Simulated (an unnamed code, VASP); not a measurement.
## Zr: VASP beside the unnamed code

```
CELL_PARAMETERS angstrom
0.00000 2.40405 2.40405
2.40405 0.00000 2.40405
2.40405 2.40405 0.00000
ATOMIC_POSITIONS crystal
Zr 0.00000 0.00000 0.00000
```

Alike in both runs: task single point; functional PBE; k mesh 6 × 6 × 6; occupations gaussian, width 0.1 eV; no spin polarisation.

|  | VASP | unnamed code |
| --- | --- | --- |
| version | VASP 6.6.1 | unnamed code |
| potentials or method | VASP PAW PBE potentials, release 64 (Zr_sv), cutoff 500 eV | scalar-relativistic, plane waves, PAW |
| valence electrons in the cell | 12 | 12 |

|  | VASP | unnamed code | unnamed code less VASP |
| --- | --- | --- | --- |
| gap on the k mesh at the Fermi level (eV) | none | none | - |
| pressure (GPa) | -11.7 | -11.7 | -0.04 |

A gap of «none» marks a metal or a gap that the smearing closes.

The k mesh is coarse, so the values compare programs but aren't converged.

Cost of the runs:

- unnamed code: 0.26 s of wall time on 2 threads of an AMD EPYC 9B45 (Zen 5), started by `dft run input.yaml --threads 2 --pin off --max-ram 5120MiB --backend cpu --events-out ev --progress --plain --runs-dir out`.

Each run was timed once on a host shared with other jobs, which can slow it. A run may also have computed things that aren't shown. The unnamed code was a development build. These times show the scale of the cost.
